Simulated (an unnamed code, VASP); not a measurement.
**SrRuN2: VASP beside the unnamed code**

```
Sr Ru N
1.0
     3.96000    0.00000    0.00000
     0.00000    3.96000    0.00000
     0.00000    0.00000    3.86476
Sr Ru N
1 1 2
Direct
  0.50000 0.50000 0.50000
  0.00000 0.00000 0.00000
  0.50000 0.00000 0.00000
  0.00000 0.50000 0.00000
```

Alike in both runs: task single point; functional PBE; k mesh 4 × 4 × 4; occupations gaussian, width 0.1 eV; collinear spin.

|  | VASP | unnamed code |
| --- | --- | --- |
| version | VASP 6.6.1 | unnamed code |
| potentials or method | VASP PAW PBE potentials, release 64 (Sr_sv, Ru_pv, N) | scalar-relativistic, plane waves, PAW |
| plane-wave cutoff (eV) | 520 | 420 |
| valence electrons in the cell | 34 | 36 |

|  | VASP | unnamed code | unnamed code less VASP |
| --- | --- | --- | --- |
| gap on the k mesh at the Fermi level (eV) | none | none | - |
| pressure (GPa) | -6.4 | -6.6 | -0.22 |
| traceless stress, the component that is largest in VASP (GPa) | 6.73 | 6.57 | -0.167 |
| net moment per atom (μB) | 0.05 | 0.06 | +0.004 |
| size of the moment on the site where the two differ most (μB) | 0.13 | 0.10 | -0.024 |

Site moments also hang on the region over which each program counts them. A gap of «none» marks a metal or a gap that the smearing closes. With one functional, cell and mesh, what is left measures potentials, basis and numerics. VASP's potentials hold 34 valence electrons a cell and the unnamed code's 36, so a difference there can come from the potentials and not from the codes.

The k mesh is coarse, so the values compare programs but aren't converged.

Cost of the runs:

|  | VASP | unnamed code |
| --- | --- | --- |
| wall time | not given | 16 s |
| run on | 1 core | 1 thread |
| processor | Intel Xeon 6975P-C (Granite Rapids) | Intel Xeon at 2.5 GHz (Skylake/Cascade Lake) |
| launch command | `mpirun -np 1 vasp_std > vasp.out` | `dft run input.yaml --threads 1 --pin off --max-ram 2560MiB --backend cpu --events-out ev --progress --plain --runs-dir out` |

Each time is that of a single run on a shared host, so it is rough. A time includes anything else that the run computed. The unnamed code was a development build.
